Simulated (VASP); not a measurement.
# I: single point with r2SCAN

The system is I.

```xyz
3
Lattice="5.1869 0.0000 0.0000 -2.5935 4.4920 0.0000 0.0000 0.0000 5.8847" Properties=species:S:1:pos:R:3 pbc="T T T"
I     1.1691    0.0000    1.9616
I    -0.5846    1.0125    3.9232
I     2.0089    3.4795    0.0000
```

| Item | Value |
| --- | --- |
| Program | VASP 6.6.1 |
| Task | single point |
| Functional | r2SCAN |
| Potentials or basis | VASP PAW PBE potentials, release 64 (I) |
| Cutoff | 520 eV |
| k mesh | 6 × 6 × 4 |
| Occupations | gaussian, width 0.1 eV |
| Spin | no spin polarisation |

The pressure is 5.9 GPa and the largest force is 1.931 eV/Å. The band gap on the k mesh is zero (an odd number of electrons rules out a gap without spin polarisation).

Forces on the atoms (eV/Å):
```
I    1.931  0.000  0.000
I   -0.966  1.672  0.000
I   -0.966 -1.672  0.000
```

Stress tensor (GPa, compression positive):
```
 3.24  0.00  0.00
 0.00  3.24  0.00
 0.00  0.00 11.37
```

Levels at points of the mesh, in eV from the Fermi level:
| k point | band 7 | band 8 | band 9 | band 10 | band 11 | band 12 | band 13 | band 14 |
| --- | --- | --- | --- | --- | --- | --- | --- | --- |
| (0.00, 0.00, 0.00) | -3.06 | -3.06 | -2.20 | -0.37 | -0.37 | -0.04 | 4.38 | 5.15 |
| (0.50, 0.00, 0.00) | -3.72 | -3.04 | -2.54 | -0.19 | 0.00 | 0.86 | 4.30 | 5.71 |
| (0.00, 0.00, 0.50) | -2.72 | -2.72 | -2.61 | -0.66 | -0.55 | -0.55 | 5.14 | 5.82 |
| (0.50, 0.00, 0.50) | -2.90 | -2.68 | -2.04 | -0.63 | 0.22 | 0.27 | 4.80 | 6.00 |

It took 2.4 min on 1 thread of AMD EPYC 9R45 96-Core Processor (Zen 5), with other jobs on the host, peak memory 0.27 GiB.

Caveat: the stress differs along the axes, from 3 to 11 GPa; the PAW data sets were made with another functional, which shifts forces and pressure a little; spin-orbit coupling is left out, which moves the levels of the heavy elements; an odd number of electrons without spin polarisation forces a metal; a magnetic or distorted state may lie lower.
